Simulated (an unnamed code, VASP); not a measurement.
# TePdO in VASP and in the unnamed code

Contents of INCAR:

```
ALGO     = Normal         # electronic algorithm
DIPOL    = 0.5 0.5 0.304
EDIFF    = 1E-6           # SCF threshold, eV
ENCUT    = 520            # plane-wave cutoff, eV
GGA      = CA             # functional
IDIPOL   = 3            
ISIF     = 2              # what is computed and relaxed
ISMEAR   = -1             # smearing method
LASPH    = T              # aspherical terms in the spheres
LCHARG   = T              # write CHGCAR
LDIPOL   = T            
LELF     = T              # ELF
LREAL    = F              # projectors in reciprocal space
LVACPOTAV= T            
LVHAR    = T            
LWAVE    = F              # write WAVECAR
NBANDS   = 18             # bands
NELM     = 60             # most SCF steps
PREC     = Accurate       # precision mode
SIGMA    = 0.02           # smearing width, eV
```

KPOINTS

```
k-points
0
Gamma
  12 12 1
```

POSCAR

```
TePdO
1.0
    3.5829981333      0.0000000000      0.0000000000
   -1.7914990667      3.1029674052      0.0000000000
    0.0000000000      0.0000000000     29.6027251312
Pd O Te
1 1 1
Direct
    0.0000000000      0.0000000000      0.3109476040
    0.3333333333      0.6666666667      0.3393902840
    0.6666666667      0.3333333333      0.2617403034
```

Input for the unnamed code:

```yaml
crystal:
  lattice:
    - [3.5829981333, 0.0, 0.0]
    - [-1.7914990667, 3.1029674052, 0.0]
    - [0.0, 0.0, 29.6027251312]
  atoms:
    - { symbol: Pd, position: [0.0, 0.0, 0.310947604] }
    - { symbol: O, position: [0.3333333333, 0.6666666667, 0.339390284] }
    - { symbol: Te, position: [0.6666666667, 0.3333333333, 0.2617403034] }
  periodic: [true, true, false]
kpoints:
  mp_grid: { grid: [12, 12, 1] }
  band_path:
    path:
      - [0.0, 0.0, 0.0]
      - [0.5, 0.0, 0.0]
      - [0.3333333333, 0.3333333333, 0.0]
      - [0.1666666667, 0.1666666667, 0.0]
      - [0.2666666667, 0.2666666667, 0.0]
    npoints: 1
hamiltonian:
  xc: lda
scf:
  occupations: { method: fermi_dirac, width: 0.02 }
  n_extra_bands: 4
output:
  forces: true
  stress: true
  eigenvalues: true
  write_density: true
  write_potential: true
  elf: true
  volumetric_format: npy
```

Alike in both runs: task single point; functional LDA; k mesh 12 × 12 × 1; occupations fermi-dirac, width 0.02 eV; no spin polarisation.

|  | VASP | unnamed code |
| --- | --- | --- |
| version | VASP 6.6.1 | unnamed code |
| potentials or method | VASP PAW LDA potentials, release 64 (Pd, O, Te) | plane waves, PAW |
| plane-wave cutoff (eV) | 520 | 420 |
| valence electrons in the cell | 22 | 40 |

VASP gave:

| Property | Result |
| --- | --- |
| rms of the force components (eV/Å) | 0.229 |

Which values does the unnamed code return?

rms of the force components (eV/Å): 0.232.

LDA's correlation is that of Perdew and Zunger in VASP and of Perdew and Wang (1992) in the unnamed code. Atom by atom the forces differ by 0.006 eV/Å (rms over components). VASP's potentials hold 22 valence electrons a cell and the unnamed code's 40, so a difference there can come from the potentials and not from the codes. The unnamed code's warnings: xc potential rough in thin density.

Neither program's run includes spin-orbit coupling.

Time and hardware:

|  | VASP | unnamed code |
| --- | --- | --- |
| wall time | not given | 13 s |
| run on | 1 core | 4 threads |
| processor | virtual AMD Turin | Arm Neoverse N1 |
| launch command | `mpirun -np 1 vasp_std > vasp.out` | `dft run input.yaml --threads 4 --pin off --max-ram 5529MiB --backend cpu --events-out ev --progress --plain --runs-dir out` |

Each run was timed once on a host shared with other jobs, which can slow it. A time includes anything else that the run computed. The unnamed code was a development build. These times show the scale of the cost.
